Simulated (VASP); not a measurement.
# Sb2S3 (Pnma) in VASP: further runs, part 2 of 2

VASP 6.6.1. The steps go on from the part before.

**4. Single point, PBE**

This run uses another cell than the first one, of 26.52 Å³/atom.

Input file INCAR:

```
ALGO = Normal
EDIFF = 1E-6
ENCUT = 500
GGA = PE
GGA_COMPAT = False
ISIF = 2
ISMEAR = 0
KPAR = 4
LASPH = True
LCHARG = True
LREAL = False
LVHAR = True
LWAVE = False
NBANDS = 72
NELM = 120
PREC = Accurate
SIGMA = 0.02
```

Input file KPOINTS:

```
k-points
0
Gamma
  4 8 4
```

Input file POSCAR:

```
Sb2S3
1.0
   12.1707061656      0.0000000000      0.0000000000
    0.0000000000      3.8732128723      0.0000000000
    0.0000000000      0.0000000000     11.2526080740
Sb S
8 12
Direct
    0.4651188755      0.2500000000      0.3281856354
    0.0348811245      0.7500000000      0.8281856354
    0.9651188755      0.2500000000      0.1718143646
    0.5348811245      0.7500000000      0.6718143646
    0.3595901025      0.7500000000      0.0332274155
    0.1404098975      0.2500000000      0.5332274155
    0.8595901025      0.7500000000      0.4667725845
    0.6404098975      0.2500000000      0.9667725845
    0.3011350392      0.2500000000      0.1874553291
    0.1988649608      0.7500000000      0.6874553291
    0.8011350392      0.2500000000      0.3125446709
    0.6988649608      0.7500000000      0.8125446709
    0.5450086621      0.7500000000      0.1246872261
    0.9549913379      0.2500000000      0.6246872261
    0.0450086621      0.7500000000      0.3753127739
    0.4549913379      0.2500000000      0.8753127739
    0.3759089240      0.7500000000      0.4428420914
    0.1240910760      0.2500000000      0.9428420914
    0.8759089240      0.7500000000      0.0571579086
    0.6240910760      0.2500000000      0.5571579086
```

On the command line:

```
> cat potpaw_PBE.64/Sb/POTCAR potpaw_PBE.64/S/POTCAR > POTCAR
> mpirun -np 4 vasp_std > vasp.out
```

Wall time 20 min (4 MPI ranks of Intel Xeon Platinum 8259CL at 2.50GHz (Skylake/Cascade Lake), shared host); peak memory 1.2 GiB.

The run converged. Its results:

| Property | Result |
| --- | --- |
| Free energy | -87.7844 eV |
| Pressure | -0.1 GPa |
| Largest force | 0.013 eV/Å |
| Band gap on the k mesh | 1.31 eV (least direct gap 1.35 eV) |

Forces in eV/Å, atoms in the order of the input:
```
Sb   0.005  0.000 -0.012
Sb  -0.005  0.000 -0.012
Sb   0.005  0.000  0.012
Sb  -0.005  0.000  0.012
Sb   0.009  0.000 -0.002
Sb  -0.009  0.000 -0.002
Sb   0.009  0.000  0.002
Sb  -0.009  0.000  0.002
S    0.003  0.000 -0.001
S   -0.003  0.000 -0.001
S    0.003  0.000  0.001
S   -0.003  0.000  0.001
S    0.006  0.000  0.000
S   -0.006  0.000  0.000
S    0.006  0.000  0.000
S   -0.006  0.000  0.000
S   -0.007  0.000  0.001
S    0.007  0.000  0.001
S   -0.007  0.000 -0.001
S    0.007  0.000 -0.001
```

Stress tensor (GPa, compression positive):
```
-0.04  0.00  0.00
 0.00 -0.14  0.00
 0.00  0.00 -0.10
```

Levels at points of the mesh, in eV from the valence-band top:
```tsv
k point	band 53	band 54	band 55	band 56	band 57	band 58	band 59	band 60
(0.00, 0.00, 0.00)	-0.21	-0.11	-0.08	-0.02	1.53	1.65	1.68	1.79
(0.50, 0.00, 0.00)	-0.15	-0.15	0.00	0.00	1.54	1.54	1.85	1.85
(0.00, 0.50, 0.00)	-0.53	-0.53	-0.22	-0.22	2.30	2.30	2.40	2.40
(0.50, 0.50, 0.00)	-0.38	-0.38	-0.38	-0.38	2.31	2.31	2.31	2.31
(0.00, 0.00, 0.50)	-0.17	-0.17	-0.09	-0.09	1.31	1.31	2.10	2.10
(0.50, 0.00, 0.50)	-0.25	-0.25	-0.22	-0.22	1.35	1.35	2.08	2.08
(0.00, 0.50, 0.50)	-0.73	-0.73	-0.52	-0.52	1.97	1.97	2.24	2.24
(0.50, 0.50, 0.50)	-0.70	-0.70	-0.70	-0.70	2.18	2.18	2.18	2.18
```

Caveat: spin-orbit coupling is left out, which moves the levels of the heavy elements.

**5. Single point, PBE (28.11 Å³/atom)**

This run uses another cell than the first one, of 28.11 Å³/atom.

Input file INCAR:

```
SYSTEM = Sb2S3
ALGO     = Normal         ! electronic algorithm
EDIFF    = 1E-6           ! SCF threshold, eV
ENCUT    = 500            ! plane-wave cutoff, eV
GGA      = PE             ! functional
GGA_COMPAT= .FALSE.      
ISIF     = 2              ! what is computed and relaxed
ISMEAR   = 0              ! smearing method
KPAR     = 4            
LASPH    = .TRUE.         ! aspherical terms in the spheres
LCHARG   = .TRUE.         ! write CHGCAR
LREAL    = .FALSE.        ! projectors in reciprocal space
LVHAR    = .TRUE.       
LWAVE    = .FALSE.        ! write WAVECAR
NBANDS   = 72             ! bands
NELM     = 120            ! most SCF steps
PREC     = Accurate       ! precision mode
SIGMA    = 0.02           ! smearing width, eV
```

Input file KPOINTS:

```
k-points
0
G
  4 8 4
  0 0 0
```

Input file POSCAR:

```
Sb2S3
1.0
   12.8423369767      0.0000000000      0.0000000000
    0.0000000000      3.8759424790      0.0000000000
    0.0000000000      0.0000000000     11.2960034759
Sb S
8 12
Direct
    0.4620391857      0.2500000000      0.3303147186
    0.0379608143      0.7500000000      0.8303147186
    0.9620391857      0.2500000000      0.1696852814
    0.5379608143      0.7500000000      0.6696852814
    0.3672070410      0.7500000000      0.0334911990
    0.1327929590      0.2500000000      0.5334911990
    0.8672070410      0.7500000000      0.4665088010
    0.6327929590      0.2500000000      0.9665088010
    0.3094626009      0.2500000000      0.1860169608
    0.1905373991      0.7500000000      0.6860169608
    0.8094626009      0.2500000000      0.3139830392
    0.6905373991      0.7500000000      0.8139830392
    0.5420229449      0.7500000000      0.1246226508
    0.9579770551      0.2500000000      0.6246226508
    0.0420229449      0.7500000000      0.3753773492
    0.4579770551      0.2500000000      0.8753773492
    0.3781237692      0.7500000000      0.4443024097
    0.1218762308      0.2500000000      0.9443024097
    0.8781237692      0.7500000000      0.0556975903
    0.6218762308      0.2500000000      0.5556975903
```

On the command line:

```
> cat potpaw_PBE.64/Sb/POTCAR potpaw_PBE.64/S/POTCAR > POTCAR
> mpirun -np 4 vasp_std > vasp.out
```

Run time: 17 min. Hardware: 4 MPI ranks of Oxide Virtual Turin-like, shared host; peak memory 1.3 GiB.

It converged, with:

```yaml
Free_energy: -87.7330 eV
Pressure: -0.5 GPa
Largest_force: 0.015 eV/Å
Band_gap_on_the_k_mesh: 1.32 eV (least direct gap 1.37 eV)
```

Forces in eV/Å, atoms in the order of the input:
```
Sb   0.003  0.000 -0.015
Sb  -0.003  0.000 -0.015
Sb   0.003  0.000  0.015
Sb  -0.003  0.000  0.015
Sb   0.009  0.000 -0.006
Sb  -0.009  0.000 -0.006
Sb   0.009  0.000  0.006
Sb  -0.009  0.000  0.006
S    0.005  0.000  0.007
S   -0.005  0.000  0.007
S    0.005  0.000 -0.007
S   -0.005  0.000 -0.007
S    0.004  0.000  0.004
S   -0.004  0.000  0.004
S    0.004  0.000 -0.004
S   -0.004  0.000 -0.004
S   -0.006  0.000  0.003
S    0.006  0.000  0.003
S   -0.006  0.000 -0.003
S    0.006  0.000 -0.003
```

Levels at points of the mesh, in eV from the valence-band top:
```tsv
k point	band 53	band 54	band 55	band 56	band 57	band 58	band 59	band 60
(0.00, 0.00, 0.00)	-0.24	-0.07	-0.06	-0.05	1.56	1.73	1.76	1.77
(0.50, 0.00, 0.00)	-0.16	-0.16	0.00	0.00	1.55	1.55	1.87	1.87
(0.00, 0.50, 0.00)	-0.48	-0.48	-0.27	-0.27	2.39	2.39	2.46	2.46
(0.50, 0.50, 0.00)	-0.38	-0.38	-0.38	-0.38	2.36	2.36	2.36	2.36
(0.00, 0.00, 0.50)	-0.19	-0.19	-0.10	-0.10	1.32	1.32	2.07	2.07
(0.50, 0.00, 0.50)	-0.24	-0.24	-0.19	-0.19	1.34	1.34	2.03	2.03
(0.00, 0.50, 0.50)	-0.71	-0.71	-0.56	-0.56	2.04	2.04	2.33	2.33
(0.50, 0.50, 0.50)	-0.67	-0.67	-0.67	-0.67	2.22	2.22	2.22	2.22
```

Caveat: spin-orbit coupling is left out, which moves the levels of the heavy elements.

**6. The runs side by side**

```csv
cell,gap on the mesh (eV),pressure (GPa),largest force (eV/Å)
"a = 12.502, b = 3.875, c = 11.278 Å, 20 atoms, atomic positions A",1.31,-0.3,0.01
"a = 11.365, b = 3.853, c = 11.023 Å, 20 atoms, atomic positions B",1.26,1.7,0.01
"a = 12.171, b = 3.873, c = 11.253 Å, 20 atoms, atomic positions C",1.31,-0.1,0.01
"a = 12.842, b = 3.876, c = 11.296 Å, 20 atoms, atomic positions D",1.32,-0.5,0.02
```

Alike in all rows: task single point; level PBE; potentials or basis VASP PAW PBE potentials, release 64 (Sb, S); no spin polarisation; k mesh 4 × 8 × 4; cutoff (eV) 500; smearing gaussian 0.02 eV.

Caveats: spin-orbit coupling is left out, which moves the levels of the heavy elements.

Absolute energies hang on the potentials; compare differences alone.

**7. Comparison with measurements**

Step 4. Against the measured gap of Sb2S3, 1.7 eV (optical; “Ultrafast self-trapping of photoexcited carriers sets the upper limit on antimony trisulfide photovoltaic devices”, 2019, pmc:6778121), the calculated 1.31 eV is off by -0.39 eV. 2 values of this kind are on record (1.7 to 1.73 eV); this one was drawn at random. Spin-orbit coupling on Sb is left out. The value is that of PBE on a finite k mesh, which can miss the band edges, without temperature or zero-point motion. Semilocal functionals fall short of measured gaps as a rule.
